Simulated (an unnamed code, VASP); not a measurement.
# Two plane-wave programs on CaF2

```
CELL_PARAMETERS angstrom
3.74710 0.00000 0.00000
0.00000 3.74710 0.00000
0.00000 0.00000 3.15548
ATOMIC_POSITIONS crystal
Ca 0.00000 0.00000 0.50000
F 0.00000 0.50000 0.00000
F 0.50000 0.00000 0.00000
```

Change from the starting cell: strain +0.0450 x Voigt [0, 0, 1, 0, 0, 0], atoms carried along.

Alike in both runs: task single point; functional PBE; k mesh 6 × 6 × 8; occupations gaussian, width 0.05 eV; no spin polarisation.

|  | VASP | unnamed code |
| --- | --- | --- |
| version | VASP 6.6.1 | unnamed code |
| potentials or method | VASP PAW PBE potentials, release 64 (Ca_sv, F), cutoff 600 eV | scalar-relativistic, plane waves, PAW |
| valence electrons in the cell | 24 | 24 |

```tsv
	VASP	unnamed code	unnamed code less VASP
gap on the k mesh at the Fermi level (eV)	4.97	4.98	+0.010
least direct gap on the mesh (eV)	5.53	5.54	+0.010
pressure (GPa)	-3.2	-3.2	-0.02
traceless stress, the component that is largest in VASP (GPa)	-5.50	-5.60	-0.101
```

How long it took:

|  | VASP | unnamed code |
| --- | --- | --- |
| wall time | not given | 5 s |
| run on | 1 core | 1 thread |
| processor | AMD EPYC 7R13 | AMD EPYC 7571 |
| launch command | `mpirun -np 1 vasp_std > vasp.out` | `dft run input.yaml --threads 1 --pin off --max-ram 2560MiB --backend cpu --events-out ev --progress --plain --runs-dir out` |

Each time is that of a single run on a host shared with other jobs, which can slow it. A time includes anything else that the run computed. The unnamed code was a development build.
